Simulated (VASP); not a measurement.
# SiTeS in VASP: further runs

SiTeS is run at these levels: PBE+D3(BJ); tasks: single point.

Program: VASP 6.6.1. These are calculated values, not measurements. Logs are shortened: lines on timing, memory, paths and dates and some standing lists are left out, and cuts for length are marked.

### Step 1. The cell of the first run

The cell holds a slab with vacuum, 3 atoms: a = 3.499 Å, b = 3.499 Å, c = 32.000 Å, α = 90.00°, β = 90.00°, γ = 120.00°.

### Step 2. Single point, PBE+D3(BJ)

INCAR reads:

```
SYSTEM = SiTeS
ALGO = Normal ; DIPOL = 0.5 0.5 0.500
EDIFF = 1E-6 ; ENCUT = 400
GGA = PE ; GGA_COMPAT = .FALSE.
IDIPOL = 3 ; ISIF = 2
ISMEAR = 0 ; IVDW = 12
LASPH = .TRUE. ; LCHARG = .FALSE.
LDIPOL = .TRUE. ; LREAL = .FALSE.
LWAVE = .FALSE. ; NBANDS = 15
NELM = 120 ; NELMDL = -8
PREC = Accurate ; SIGMA = 0.1
```

KPOINTS reads:

```
k-points
0
G
  9 9 1
  0 0 0
```

POSCAR reads:

```
SiTeS
1.0
    3.4986217325      0.0000000000      0.0000000000
   -1.7493108662      3.0298952985      0.0000000000
    0.0000000000      0.0000000000     32.0000000000
Si S Te
1 1 1
Direct
    0.0000000000      0.0000000000      0.5051181373
    0.3333333333      0.6666666667      0.5442139459
    0.6666666667      0.3333333333      0.4506679169
```

Potentials or basis: VASP PAW PBE potentials, release 64 (Si, S, Te).

Run with:

```bash
cat potpaw_PBE.64/Si/POTCAR potpaw_PBE.64/S/POTCAR potpaw_PBE.64/Te/POTCAR > POTCAR
mpirun -np 1 vasp_std > vasp.out
```

OUTCAR:

```text
SYSTEM = SiTeS
   EDIFF = 1E-6
   ENCUT = 400
   GGA = PE
   ISIF = 2
   ISMEAR = 0
   IVDW = 12
   LASPH = .TRUE.
   LREAL = .FALSE.
   NELM = 120
   NELMDL = -8
   PREC = Accurate
 IVDW          = 12

 ion  position               nearest neighbor table
   1  0.000  0.000  0.505-   2 2.38   2 2.38   2 2.38   3 2.67   3 2.67   3 2.67
   2  0.333  0.667  0.544-   1 2.38   1 2.38   1 2.38
   3  0.667  0.333  0.451-   1 2.67   1 2.67   1 2.67

  LATTYP: Found a hexagonal cell.
 ALAT       =     3.4986217325
 C/A-ratio  =     9.1464589335

  Lattice vectors:

 A1 = (   3.4986217325,   0.0000000000,   0.0000000000)
 A2 = (  -1.7493108662,   3.0298952985,   0.0000000000)
 A3 = (   0.0000000000,   0.0000000000,  32.0000000000)

Analysis of symmetry for initial positions (statically):
=====================================================================
 Subroutine PRICEL returns:
 Original cell was already a primitive cell.

 Routine SETGRP: Setting up the symmetry group for a
 hexagonal supercell.

 Subroutine GETGRP returns: Found  6 space group operations
 (whereof  6 operations were pure point group operations)
 out of a pool of 24 trial point group operations.

The static configuration has the point symmetry C_3v.

Analysis of symmetry for dynamics (positions and initial velocities):
=====================================================================
 Subroutine PRICEL returns:
 Original cell was already a primitive cell.

 Routine SETGRP: Setting up the symmetry group for a
 hexagonal supercell.

 Subroutine GETGRP returns: Found  6 space group operations
 (whereof  6 operations were pure point group operations)
 out of a pool of 24 trial point group operations.

The dynamic configuration has the point symmetry C_3v.

 Subroutine INISYM returns: Found  6 space group operations
 (whereof  6 operations are pure point group operations),
 and found     1 'primitive' translations

----------------------------------------------------------------------------------------

                                     Primitive cell

  volume of cell :     339.2146

  direct lattice vectors                    reciprocal lattice vectors
     3.498621733  0.000000000  0.000000000     0.285826842  0.165022204  0.000000000
    -1.749310866  3.029895299  0.000000000     0.000000000  0.330044408  0.000000000
     0.000000000  0.000000000 32.000000000     0.000000000  0.000000000  0.031250000

  length of vectors
     3.498621733  3.498621732 32.000000000     0.330044408  0.330044408  0.031250000

[... 86 lines left out ...]
   IALGO  =     38    algorithm
   IMIX   =      4    mixing-type and parameters
     AMIX     =   0.40;   BMIX     =  1.00
     AMIX_MAG =   1.60;   BMIX_MAG =  1.00
  volume/ion in A,a.u.               =     113.07       763.04
  Fermi-wavevector in a.u.,A,eV,Ry     =   0.591503  1.117778  4.760342  0.349875
  Thomas-Fermi vector in A             =   1.639956
   LORBIT       =      0    0 simple, 1 ext, 2 COOP (PROOUT), +10 PAW based schemes
   GGA     = PE    functional components
   LHFCALC =     F    Hartree Fock is set to
   AEXX    =    0.0000 exact exchange contribution
   IVDW    =    12    specifies the selected vdW correction
   LEPSILON=     F    determine dielectric tensor
   LRPA    =     F    only Hartree local field effects (RPA)
 non-spin polarized calculation
 Gauss-broadening in eV      SIGMA  =   0.10
  energy-cutoff  :      400.00
  volume of cell :      339.21
 maximum number of plane-waves:      6192
 NGX is ok and might be reduce to    24
   NGX = 11   NGY = 11   NGZ =105

 number of electron      15.9999998 magnetization

 dipolmoment           0.000000      0.000000      0.039376 electrons x Angstroem

 Free energy of the ion-electron system (eV)
  ---------------------------------------------------
  ext. energy  EPLUGINS =         0.00000000
  ---------------------------------------------------
  free energy    TOTEN  =       -13.02157716 eV

  energy without entropy =      -13.01556450  energy(sigma->0) =      -13.01857083

 E-fermi :  -2.3492     XC(G=0):  -2.2508

 val. band max:       -2.4797970601   @ k =   0.2222   0.0000   0.0000
 cond. band min:      -2.3056864325   @ k =   0.3333   0.0000   0.0000
 fundamental gap:      0.1741106276
 Fermi energy:        -2.3492422363

 k-point     1 :       0.0000    0.0000    0.0000
  band No.  band energies     occupation
      1     -17.8338      2.00000
      2     -15.3615      2.00000
      3      -9.2429      2.00000
      4      -5.0250      2.00000
      5      -4.8771      2.00000
      6      -4.8771      2.00000
      7      -1.9138      0.00000
      8      -1.9138      0.00000
      9      -1.3908      0.00000
     10       0.8892      0.00000
     11       1.1213      0.00000
     12       1.1213      0.00000
     13       1.8346      0.00000
     14       2.0985      0.00000
[... 185 lines left out ...]
      2     -13.1582      2.00000
      3     -11.3969      2.00000
      4      -8.2739      2.00000
      5      -7.6868      2.00000
      6      -7.6300      2.00000
      7      -4.9134      2.00000
      8      -4.2313      2.00000
      9      -1.8178      0.00000
     10       1.3839      0.00000
     11       2.3146      0.00000
     12       2.5993      0.00000
     13       4.6481      0.00000
     14       4.7241      0.00000
     15       5.2029      0.00000

------------------------ aborting loop because EDIFF is reached ----------------------------------------

 vacuum level on the upper side and lower side of the slab       (xc-potential included)         0.318        -0.339

 Edisp (eV)   -0.86360

 E8    (eV) :    -0.3832

  FORCE on cell =-STRESS in cart. coord.  units (eV):
  Direction    XX          YY          ZZ          XY          YZ          ZX
  --------------------------------------------------------------------------------------
  -------------------------------------------------------------------------------------
  Total      -0.03287    -0.03287     0.02377    -0.00000     0.00000     0.00000
  in kB      -0.15523    -0.15523     0.11227    -0.00000     0.00000     0.00000
  external pressure =       -0.07 kB  Pullay stress =        0.00 kB

 VOLUME and BASIS-vectors are now :
 -----------------------------------------------------------------------------
  energy-cutoff  :      400.00
  volume of cell :      339.21
      direct lattice vectors                 reciprocal lattice vectors
     3.498621733  0.000000000  0.000000000     0.285826842  0.165022204  0.000000000
    -1.749310866  3.029895299  0.000000000     0.000000000  0.330044408  0.000000000
     0.000000000  0.000000000 32.000000000     0.000000000  0.000000000  0.031250000

 POSITION                                       TOTAL-FORCE (eV/Angst)
 -----------------------------------------------------------------------------------
      0.00000      0.00000     16.16378         0.000000     -0.000000      0.032132
     -0.00000      2.01993     17.41485         0.000000     -0.000000     -0.005616
      1.74931      1.00997     14.42137        -0.000000      0.000000     -0.026516
 -----------------------------------------------------------------------------------
    total drift:                                0.000000     -0.000000     -0.000090

  FREE ENERGIE OF THE ION-ELECTRON SYSTEM (eV)
  ---------------------------------------------------
  free  energy   TOTEN  =       -13.8851758868 eV

  energy  without entropy=      -13.8791632288  energy(sigma->0) =      -13.88216956

 vacuum level on the upper side and lower side of the slab         2.597         1.925
```

OSZICAR:

```text
N       E                     dE             d eps       ncg     rms          rms(c)
DAV:   1     0.103045376175E+03    0.10305E+03   -0.39045E+03   360   0.577E+02
DAV:   2    -0.121573106365E+01   -0.10426E+03   -0.96051E+02   606   0.118E+02
DAV:   3    -0.128753194531E+02   -0.11660E+02   -0.11273E+02   500   0.502E+01
[... 17 lines left out ...]
DAV:  21    -0.130215545224E+02   -0.28250E-04   -0.48009E-07   408   0.248E-03    0.156E-03
DAV:  22    -0.130215674513E+02   -0.12929E-04   -0.15238E-07   404   0.139E-03    0.930E-04
DAV:  23    -0.130215747344E+02   -0.72831E-05   -0.17729E-07   378   0.113E-03    0.498E-04
DAV:  24    -0.130215762083E+02   -0.14740E-05   -0.22914E-08   411   0.544E-04    0.137E-04
DAV:  25    -0.130215771585E+02   -0.95020E-06   -0.15541E-08   348   0.390E-04
   1 F= -.13885176E+02 E0= -.13882170E+02  d E =-.601266E-02
```

stdout:

```text
POSCAR found type information on POSCAR SiS Te
 POSCAR found :  3 types and       3 ions
 scaLAPACK will be used
 LDA part: xc-table for (Slater+PW92), standard interpolation
 POSCAR, INCAR and KPOINTS ok, starting setup
 FFT: planning ... GRIDC
 FFT: planning ... GRID_SOFT
 FFT: planning ... GRID
 WAVECAR not read
 entering main loop
```

It took 69 s on 1 thread of Intel Xeon (Emerald Rapids), shared host; peak memory 0.35 GiB.

What came out:

| Quantity | Value |
| --- | --- |
| Free energy | -13.8852 eV |
| Largest force | 0.032 eV/Å |
| Band gap on the k mesh | zero (bands 8 and 9 overlap by 1.07 eV) |
| Dispersion energy per atom | -0.288 eV |

Forces on the atoms (eV/Å):
```
Si   0.000  0.000  0.032
S    0.000  0.000 -0.006
Te   0.000  0.000 -0.027
```

Levels at points of the mesh, in eV from the Fermi level:
```csv
k point,band 4,band 5,band 6,band 7,band 8,band 9,band 10,band 11,band 12,band 13
"(0.00, 0.00, 0.00)",-2.68,-2.53,-2.53,0.44,0.44,0.96,3.24,3.47,3.47,4.18
```

Caveat: spin-orbit coupling is left out, which moves the levels of the heavy elements.

### Step 3. Single point, PBE+D3(BJ)

This run uses another cell than the first one.

INCAR reads:

```
ALGO = Normal ; DIPOL = 0.5 0.5 0.500
EDIFF = 1E-6 ; ENCUT = 400
GGA = PE ; GGA_COMPAT = F
IDIPOL = 3 ; ISIF = 2
ISMEAR = 0 ; IVDW = 12
LASPH = T ; LCHARG = F
LDIPOL = T ; LREAL = F
LWAVE = F ; NBANDS = 15
NELM = 120 ; NELMDL = -8
PREC = Accurate ; SIGMA = 0.1
```

KPOINTS reads:

```
k-points
0
Gamma
  6 6 1
```

POSCAR reads:

```
SiTeS
1.0
    3.1868145600      0.0000000000      0.0000000000
   -1.5934072800      2.7598623661      0.0000000000
    0.0000000000      0.0000000000     32.0000000000
Si S Te
1 1 1
Direct
    0.0000000000      0.0000000000      0.5000000000
    0.3333333333      0.6666666667      0.5422333128
    0.6666666667      0.3333333333      0.4577666872
```

Potentials or basis: VASP PAW PBE potentials, release 64 (Si, S, Te).

Run with:

```bash
cat potpaw_PBE.64/Si/POTCAR potpaw_PBE.64/S/POTCAR potpaw_PBE.64/Te/POTCAR > POTCAR
mpirun -np 1 vasp_std > vasp.out
```

It took 60 s on 1 thread of Intel Xeon 8481C, shared host; peak memory 0.34 GiB.

The run converged. Its results:

```yaml
Free_energy: -11.2527 eV
Largest_force: 8.494 eV/Å
Band_gap_on_the_k_mesh: zero (bands 8 and 9 overlap by 0.29 eV)
Dispersion_energy_per_atom: -0.360 eV
```

Forces in eV/Å, atoms in the order of the input:
```
Si   0.000  0.000  7.821
S    0.000  0.000  0.673
Te   0.000  0.000 -8.494
```

Levels at points of the mesh, in eV from the Fermi level:
```csv
k point,band 5,band 6,band 7,band 8,band 9,band 10,band 11,band 12
"(0.00, 0.00, 0.00)",-1.34,-1.34,0.03,0.03,2.93,3.87,4.17,4.49
"(0.50, 0.00, 0.00)",-4.23,-4.08,-2.40,-1.25,-0.27,2.91,3.57,5.39
```

Caveat: the k points lie up to 0.38 Å⁻¹ apart; spin-orbit coupling is left out, which moves the levels of the heavy elements.

The gap in the log of VASP goes by the Fermi energy; the results here count the filled bands.